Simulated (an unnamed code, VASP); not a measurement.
## One calculation of SnSe, two programs

POSCAR

```
SnSe
1.0
    4.4138872417      0.0000000000      0.0000000000
    0.0000000000      4.4138872417      0.0000000000
    0.0000000000      0.0000000000     11.3204128939
Sn Se
2 2
Direct
    0.5000000000      0.0000000000      0.3722291100
    0.0000000000      0.5000000000      0.6277708900
    0.5000000000      0.0000000000      0.6160394900
    0.0000000000      0.5000000000      0.3839605100
```

Contents of INCAR.step1:

```
SYSTEM = SnSe
PREC     = Accurate       ! precision mode
ENCUT    = 520            ! plane-wave cutoff, eV
ISMEAR   = 0              ! smearing method
SIGMA    = 0.05           ! smearing width, eV
LREAL    = .FALSE.        ! projectors in reciprocal space
LASPH    = .TRUE.         ! aspherical terms in the spheres
NELM     = 80             ! most SCF steps
NBANDS   = 28             ! bands
GGA      = PE             ! functional
ALGO     = Normal         ! electronic algorithm
EDIFF    = 1E-4           ! SCF threshold, eV
LWAVE    = .TRUE.         ! write WAVECAR
LCHARG   = .FALSE.        ! write CHGCAR
```

The input INCAR.step2:

```
SYSTEM = SnSe
PREC     = Accurate       ! precision mode
ENCUT    = 520            ! plane-wave cutoff, eV
EDIFF    = 1E-6           ! SCF threshold, eV
ISMEAR   = 0              ! smearing method
SIGMA    = 0.05           ! smearing width, eV
LREAL    = .FALSE.        ! projectors in reciprocal space
LASPH    = .TRUE.         ! aspherical terms in the spheres
NELM     = 80             ! most SCF steps
ALGO     = Normal         ! electronic algorithm
ISIF     = 2              ! what is computed and relaxed
LWAVE    = .FALSE.        ! write WAVECAR
LCHARG   = .FALSE.        ! write CHGCAR
METAGGA  = R2SCAN         ! meta-GGA
LMIXTAU  = .TRUE.       
NBANDS   = 28             ! bands
ISTART   = 1
```

KPOINTS

```
Automatic mesh
0
G
  6 6 4
  0 0 0
```

Input for the unnamed code:

```yaml
crystal:
  lattice:
    - [4.4138872417, 0.0, 0.0]
    - [0.0, 4.4138872417, 0.0]
    - [0.0, 0.0, 11.3204128939]
  atoms:
    - { symbol: Sn, position: [0.5, 0.0, 0.37222911] }
    - { symbol: Sn, position: [0.0, 0.5, 0.62777089] }
    - { symbol: Se, position: [0.5, 0.0, 0.61603949] }
    - { symbol: Se, position: [0.0, 0.5, 0.38396051] }
basis:
  ecutwfc: 500
kpoints:
  mp_grid: { grid: [6, 6, 4] }
hamiltonian:
  xc: r2scan
scf:
  occupations: { method: gaussian, width: 0.05 }
output:
  forces: true
  stress: true
  eigenvalues: true
```

Change from the starting cell: strain +0.030 along x and y, +0.030 along z, atoms carried along.

Alike in both runs: task single point; functional r2SCAN; k mesh 6 × 6 × 4; occupations gaussian, width 0.05 eV; no spin polarisation.

```csv
,VASP,unnamed code
version,VASP 6.6.1,unnamed code
potentials or method,"VASP PAW PBE potentials, release 64 (Sn_d, Se)","scalar-relativistic, plane waves, PAW"
plane-wave cutoff (eV),520,500
valence electrons in the cell,40,60
```

```csv
,VASP,unnamed code,unnamed code less VASP
gap on the k mesh at the Fermi level (eV),1.82,1.82,+0.004
least direct gap on the mesh (eV),1.85,1.85,+0.004
rms of the force components (eV/Å),0.284,0.289,+0.0054
```

VASP's potentials were made for PBE, not for r2SCAN. Atom by atom the forces differ by 0.006 eV/Å (rms over components). VASP's potentials hold 40 valence electrons a cell and the unnamed code's 60, so a difference there can come from the potentials and not from the codes.

Cost of the runs:

- unnamed code: 8.7 s of wall time on 1 thread of an AMD EPYC 9R45 (Zen 5), started by `dft run input.yaml --threads 1 --pin off --max-ram 2560MiB --backend cpu --events-out ev --progress --plain --runs-dir out`.

Each run was timed once on a shared host, so it is rough. A time includes anything else that the run computed. The unnamed code was a development build. These times show the scale of the cost.
